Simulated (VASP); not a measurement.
Input of a VASP 6.6.1 run:

File POSCAR:

```
AlN
1.0
    2.9880934651      0.0000000000      0.0000000000
   -1.4940467325      2.4533227623      0.0000000000
    0.0000000000      0.0000000000      4.8410108402
Al N
2 2
Direct
    0.0000000000      0.0000000000      0.0000000000
    0.0000000000      0.0000000000      0.5000000000
    0.3287097085      0.6574194170      0.2500000000
    0.6712902915      0.3425805830      0.7500000000
```

INCAR.step1

```
PREC = Accurate ; ENCUT = 520
EDIFF = 1E-5 ; ISMEAR = 0
SIGMA = 0.01 ; LREAL = F
LASPH = T ; NELM = 100
ALGO = Normal ; ISIF = 2
LWAVE = T ; LCHARG = F
GGA = PE ; NBANDS = 16
KPAR = 4
```

Contents of INCAR.step2:

```
PREC = Accurate ; ENCUT = 520
EDIFF = 1E-7 ; ISMEAR = 0
SIGMA = 0.01 ; LREAL = F
LASPH = T ; NELM = 100
ALGO = Normal ; ISIF = 2
LWAVE = F ; LCHARG = F
GGA = PE ; LHFCALC = T
HFSCREEN = 0.2079 ; PRECFOCK = Normal
ISTART = 1 ; NBANDS = 16
KPAR = 4
```

KPOINTS

```
Automatic mesh
0
Gamma
  9 9 4
```

Potentials or basis: VASP PAW PBE potentials, release 64 (Al, N).

The run is started by

```console
$ cat potpaw_PBE.64/Al/POTCAR potpaw_PBE.64/N/POTCAR > POTCAR
$ cp INCAR.step1 INCAR
$ mpirun -np 4 vasp_std > vasp.out
$ cp INCAR.step2 INCAR
$ mpirun -np 4 vasp_std > vasp.out
```

Task: Estimate the pressure.

Result: -12.7 GPa.

Task: Estimate the band gap on the k mesh.

Result: 5.92 eV.

Stress tensor (GPa, compression positive):
```
-28.84   0.00   0.00
  0.00  -9.88   0.00
  0.00   0.00   0.66
```

Caveat: the cell differs from its parent crystal (uniaxial x strain +5.5%); the stress differs along the axes, from -29 to 1 GPa; the PAW data sets were made with another functional, which shifts forces and pressure a little. A k mesh can miss the band edges.

Cost: the HSE06 single point behind this (4 atoms in its input) took 70 min of wall time on 4 MPI ranks of Intel Xeon Platinum 8259CL (Skylake/Cascade Lake). The host was shared with other jobs, which can slow a run.
